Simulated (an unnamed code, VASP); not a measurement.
LiCaO: VASP beside the unnamed code

File INCAR:

```
SYSTEM = LiCaO
ALGO = Normal
EDIFF = 1E-7
ENCUT = 520
GGA = PE
ISIF = 2
ISMEAR = 0
ISPIN = 2
LASPH = .TRUE.
LCHARG = .TRUE.
LELF = .TRUE.
LORBIT = 11
LREAL = .FALSE.
LVHAR = .TRUE.
LWAVE = .FALSE.
MAGMOM = 0 0 0 0 1 1
NBANDS = 32
NELM = 150
PREC = Accurate
SIGMA = 0.1
```

File KPOINTS:

```
k-points
0
G
  4 4 4
  0 0 0
```

Contents of POSCAR:

```
LiCaO
1.0
    3.7893606300      0.0000000000      0.0000000000
    0.0000000000      3.7893606300      0.0000000000
    0.0000000000      0.0000000000      5.3589652000
Li Ca O
2 2 2
Direct
    0.5000000000      0.5000000000      0.5000000000
    0.0000000000      0.0000000000      0.5000000000
    0.0000000000      0.0000000000      0.0000000000
    0.5000000000      0.5000000000      0.0000000000
    0.5000000000      0.0000000000      0.7500000000
    0.0000000000      0.5000000000      0.2500000000
```

Input for the unnamed code:

```yaml
crystal:
  lattice:
    - [3.78936063, 0.0, 0.0]
    - [0.0, 3.78936063, 0.0]
    - [0.0, 0.0, 5.3589652]
  atoms:
    - { symbol: Li, position: [0.5, 0.5, 0.5] }
    - { symbol: Li, position: [0.0, 0.0, 0.5] }
    - { symbol: Ca, position: [0.0, 0.0, 0.0] }
    - { symbol: Ca, position: [0.5, 0.5, 0.0] }
    - { symbol: O, position: [0.5, 0.0, 0.75], spin: 1.0 }
    - { symbol: O, position: [0.0, 0.5, 0.25], spin: 1.0 }
basis:
  ecutwfc: 420
kpoints:
  mp_grid: { grid: [4, 4, 4] }
hamiltonian:
  xc: pbe
scf:
  occupations: { method: gaussian, width: 0.1 }
  lower_state_search: "off"
output:
  forces: true
  stress: true
  eigenvalues: true
  populations: true
magnetization:
  spin_polarized: true
```

Alike in both runs: task single point; functional PBE; k mesh 4 × 4 × 4; occupations gaussian, width 0.1 eV; collinear spin.

|  | VASP | unnamed code |
| --- | --- | --- |
| version | VASP 6.6.1 | unnamed code |
| potentials or method | VASP PAW PBE potentials, release 64 (Li_sv, Ca_sv, O) | scalar-relativistic, plane waves, PAW |
| plane-wave cutoff (eV) | 520 | 420 |
| valence electrons in the cell | 38 | 38 |

```tsv
	VASP	unnamed code	unnamed code less VASP
gap on the k mesh at the Fermi level (eV)	none	none	-
rms of the force components (eV/Å)	0.186	0.161	-0.0250
net moment per atom (μB)	0.31	0.31	0.000
size of the moment on the site where the two differ most (μB)	0.24	0.17	-0.068
```

Site moments also hang on the region over which each program counts them. Atom by atom the forces differ by 0.025 eV/Å (rms over components). A gap of «none» marks a metal or a gap that the smearing closes. The functional is the same, so the differences come from potentials, cutoffs and numerics.

The k mesh is coarse, so the values compare programs but aren't converged. Noted on VASP's run: the cutoff is under 1.25 times that of the potentials, so the pressure is a little rough.

Time and hardware:

|  | VASP | unnamed code |
| --- | --- | --- |
| wall time | not given | 10 s |
| run on | 1 core | 1 thread |
| processor | virtual AMD Turin | Arm Neoverse V1 |
| launch command | `mpirun -np 1 vasp_std > vasp.out` | `dft run input.yaml --threads 1 --pin off --max-ram 2048MiB --backend cpu --events-out ev --progress --plain --runs-dir out` |

Each time is that of a single run on a host shared with other jobs, which can slow it. A time includes anything else that the run computed. The unnamed code was a development build. These times show the scale of the cost.
